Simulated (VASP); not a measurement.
# Ge2Te2Pt (an interface model) in VASP: single point with PBE+D3(BJ)

Aim: the single point of Ge2Te2Pt (an interface model) with PBE+D3(BJ).

Program: VASP 6.6.1. These are calculated values, not measurements. Logs are shortened: lines on timing, memory, paths and dates and some standing lists are left out, and cuts for length are marked.

### Step 1. The cell of the first run

The cell holds layers of an interface, 5 atoms: a = 3.997 Å, b = 3.997 Å, c = 21.660 Å, α = 90.00°, β = 90.00°, γ = 120.00°.

### Step 2. Single point, PBE+D3(BJ)

Contents of INCAR:

```
  PREC = Accurate
  ENCUT = 410
  EDIFF = 1E-6
  ISMEAR = 0
  SIGMA = 0.04
  LREAL = False
  LASPH = True
  NELM = 120
  ALGO = Normal
  ISIF = 2
  LWAVE = False
  LCHARG = False
  LDIPOL = True
  IDIPOL = 3
  DIPOL = 0.5 0.5 0.501
  GGA = PE
  IVDW = 12
  NBANDS = 33
  GGA_COMPAT = False
  NELMDL = -8
```

Contents of KPOINTS:

```
Automatic mesh
0
Gamma
  12 12 1
```

Contents of POSCAR:

```
Ge2Te2Pt
1.0
    3.9974930280      0.0000000000      0.0000000000
   -1.9987465140      3.4619305137      0.0000000000
    0.0000000000      0.0000000000     21.6600000000
Te Pt Ge
2 1 2
Direct
    0.3333333333      0.6666666667      0.3509995930
    0.6666666667      0.3333333333      0.4796407492
    0.0000000000      0.0000000000      0.4161920003
    0.6666666667      0.3333333333      0.6114313361
    0.0000000000      0.0000000000      0.6491232097
```

Potentials or basis: VASP PAW PBE potentials, release 64 (Te, Pt, Ge_d).

Started as:

```
> cat potpaw_PBE.64/Te/POTCAR potpaw_PBE.64/Pt/POTCAR potpaw_PBE.64/Ge_d/POTCAR > POTCAR
> mpirun -np 1 vasp_std > vasp.out
```

OUTCAR:

```text
PREC = Accurate
   ENCUT = 410
   EDIFF = 1E-6
   ISMEAR = 0
   LREAL = False
   LASPH = True
   NELM = 120
   ISIF = 2
   GGA = PE
   IVDW = 12
   NELMDL = -8
 IVDW          = 12

 ion  position               nearest neighbor table
   1  0.333  0.667  0.351-   3 2.71   3 2.71   3 2.71   2 3.62   2 3.62   2 3.62
   2  0.667  0.333  0.480-   3 2.69   3 2.69   3 2.69   4 2.85   1 3.62   1 3.62   1 3.62
   3  0.000  0.000  0.416-   2 2.69   2 2.69   2 2.69   1 2.71   1 2.71   1 2.71
   4  0.667  0.333  0.611-   5 2.45   5 2.45   5 2.45   2 2.85
   5  0.000  0.000  0.649-   4 2.45   4 2.45   4 2.45

  LATTYP: Found a hexagonal cell.
 ALAT       =     3.9974930280
 C/A-ratio  =     5.4183959417

  Lattice vectors:

 A1 = (   3.9974930280,   0.0000000000,   0.0000000000)
 A2 = (  -1.9987465140,   3.4619305137,   0.0000000000)
 A3 = (   0.0000000000,   0.0000000000,  21.6600000000)

Analysis of symmetry for initial positions (statically):
=====================================================================
 Subroutine PRICEL returns:
 Original cell was already a primitive cell.

 Routine SETGRP: Setting up the symmetry group for a
 hexagonal supercell.

 Subroutine GETGRP returns: Found  6 space group operations
 (whereof  6 operations were pure point group operations)
 out of a pool of 24 trial point group operations.

The static configuration has the point symmetry C_3v.

Analysis of symmetry for dynamics (positions and initial velocities):
=====================================================================
 Subroutine PRICEL returns:
 Original cell was already a primitive cell.

 Routine SETGRP: Setting up the symmetry group for a
 hexagonal supercell.

 Subroutine GETGRP returns: Found  6 space group operations
 (whereof  6 operations were pure point group operations)
 out of a pool of 24 trial point group operations.

The dynamic configuration has the point symmetry C_3v.

 Subroutine INISYM returns: Found  6 space group operations
 (whereof  6 operations are pure point group operations),
 and found     1 'primitive' translations

----------------------------------------------------------------------------------------

                                     Primitive cell

  volume of cell :     299.7537

  direct lattice vectors                    reciprocal lattice vectors
     3.997493028  0.000000000  0.000000000     0.250156784  0.144428087  0.000000000
    -1.998746514  3.461930514  0.000000000     0.000000000  0.288856173  0.000000000
     0.000000000  0.000000000 21.660000000     0.000000000  0.000000000  0.046168052

  length of vectors
[... 95 lines left out ...]
   EMIN   =  10.00;   EMAX   =-10.00  energy-range for DOS
   EFERMI =   0.00;   METHOD = LEGACY
   ISMEAR =     0;   SIGMA  =   0.04  broadening in eV -4-tet -1-fermi 0-gaus
   EFERMI_NEDOS =   21; number of points for ismear=-14 and -15
   IALGO  =     38    algorithm
   IMIX   =      4    mixing-type and parameters
     AMIX     =   0.40;   BMIX     =  1.00
     AMIX_MAG =   1.60;   BMIX_MAG =  1.00
  volume/ion in A,a.u.               =      59.95       404.57
  Fermi-wavevector in a.u.,A,eV,Ry     =   0.901177  1.702977 11.049558  0.812120
  Thomas-Fermi vector in A             =   2.024226
   LORBIT       =      0    0 simple, 1 ext, 2 COOP (PROOUT), +10 PAW based schemes
   GGA     = PE    functional components
   LHFCALC =     F    Hartree Fock is set to
   AEXX    =    0.0000 exact exchange contribution
   IVDW    =    12    specifies the selected vdW correction
   LEPSILON=     F    determine dielectric tensor
   LRPA    =     F    only Hartree local field effects (RPA)
 non-spin polarized calculation
 Gauss-broadening in eV      SIGMA  =   0.04
  energy-cutoff  :      410.00
  volume of cell :      299.75
 maximum number of plane-waves:      5735
 NGX is ok and might be reduce to    28
   NGX = 13   NGY = 13   NGZ = 71

 dipolmoment           0.000000      0.000000     -0.000011 electrons x Angstroem

 number of electron      50.0000024 magnetization

 dipolmoment           0.000000      0.000000      0.031883 electrons x Angstroem

 Free energy of the ion-electron system (eV)
  ---------------------------------------------------
  ext. energy  EPLUGINS =         0.00000000
  ---------------------------------------------------
  free energy    TOTEN  =       -21.72353138 eV

  energy without entropy =      -21.72291347  energy(sigma->0) =      -21.72322243

 E-fermi :   0.0232     XC(G=0):  -4.8207

 val. band max:        0.0184443874   @ k =   0.3333   0.3333   0.0000
 cond. band min:       0.0280503650   @ k =   0.0000   0.0000   0.0000
 fundamental gap:      0.0096059776
 Fermi energy:         0.0232476463

 k-point     1 :       0.0000    0.0000    0.0000
  band No.  band energies     occupation
      1     -24.3134      2.00000
      2     -24.3134      2.00000
      3     -24.2942      2.00000
      4     -24.2384      2.00000
      5     -24.2384      2.00000
      6     -24.0650      2.00000
[... 673 lines left out ...]
     32       6.4306      0.00000
     33       6.7590      0.00000

------------------------ aborting loop because EDIFF is reached ----------------------------------------

 vacuum level on the upper side and lower side of the slab       (xc-potential included)         0.065        -0.373

 Edisp (eV)   -1.68257

 E8    (eV) :    -0.7954

  FORCE on cell =-STRESS in cart. coord.  units (eV):
  Direction    XX          YY          ZZ          XY          YZ          ZX
  --------------------------------------------------------------------------------------
  -------------------------------------------------------------------------------------
  Total       0.33975     0.33975    -0.19821     0.00000     0.00000     0.00000
  in kB       1.81596     1.81596    -1.05945     0.00000     0.00000     0.00000
  external pressure =        0.86 kB  Pullay stress =        0.00 kB

 VOLUME and BASIS-vectors are now :
 -----------------------------------------------------------------------------
  energy-cutoff  :      410.00
  volume of cell :      299.75
      direct lattice vectors                 reciprocal lattice vectors
     3.997493028  0.000000000  0.000000000     0.250156784  0.144428087  0.000000000
    -1.998746514  3.461930514  0.000000000     0.000000000  0.288856173  0.000000000
     0.000000000  0.000000000 21.660000000     0.000000000  0.000000000  0.046168052

 POSITION                                       TOTAL-FORCE (eV/Angst)
 -----------------------------------------------------------------------------------
     -0.00000      2.30795      7.60265         0.000000     -0.000000      0.017555
      1.99875      1.15398     10.38902         0.000000     -0.000000     -0.018551
      0.00000      0.00000      9.01472         0.000000     -0.000000      0.003220
      1.99875      1.15398     13.24360        -0.000000      0.000000     -0.000890
      0.00000      0.00000     14.06001         0.000000     -0.000000     -0.001334
 -----------------------------------------------------------------------------------
    total drift:                                0.000004     -0.000003     -0.002441

  FREE ENERGIE OF THE ION-ELECTRON SYSTEM (eV)
  ---------------------------------------------------
  free  energy   TOTEN  =       -23.4060974617 eV

  energy  without entropy=      -23.4054795514  energy(sigma->0) =      -23.40578851

 vacuum level on the upper side and lower side of the slab         4.816         4.319
```

stdout:

```text
POSCAR found type information on POSCAR TePtGe
 POSCAR found :  3 types and       5 ions
 scaLAPACK will be used
 LDA part: xc-table for (Slater+PW92), standard interpolation
 POSCAR, INCAR and KPOINTS ok, starting setup
 FFT: planning ... GRIDC
 FFT: planning ... GRID_SOFT
 FFT: planning ... GRID
 WAVECAR not read
 entering main loop
```

It took 5.6 min on 1 thread of Intel Xeon (Emerald Rapids), shared host; peak memory 0.41 GiB.

What came out:

| Quantity | Value |
| --- | --- |
| Free energy | -23.4061 eV |
| Largest force | 0.019 eV/Å |
| Band gap on the k mesh | zero (bands 25 and 26 overlap by 0.01 eV) |
| Dispersion energy per atom | -0.337 eV |

Forces on the atoms (eV/Å):
```
Te   0.000  0.000  0.018
Te   0.000  0.000 -0.019
Pt   0.000  0.000  0.003
Ge   0.000  0.000 -0.001
Ge   0.000  0.000 -0.001
```

Caveat: spin-orbit coupling is left out, which moves the levels of the heavy elements.
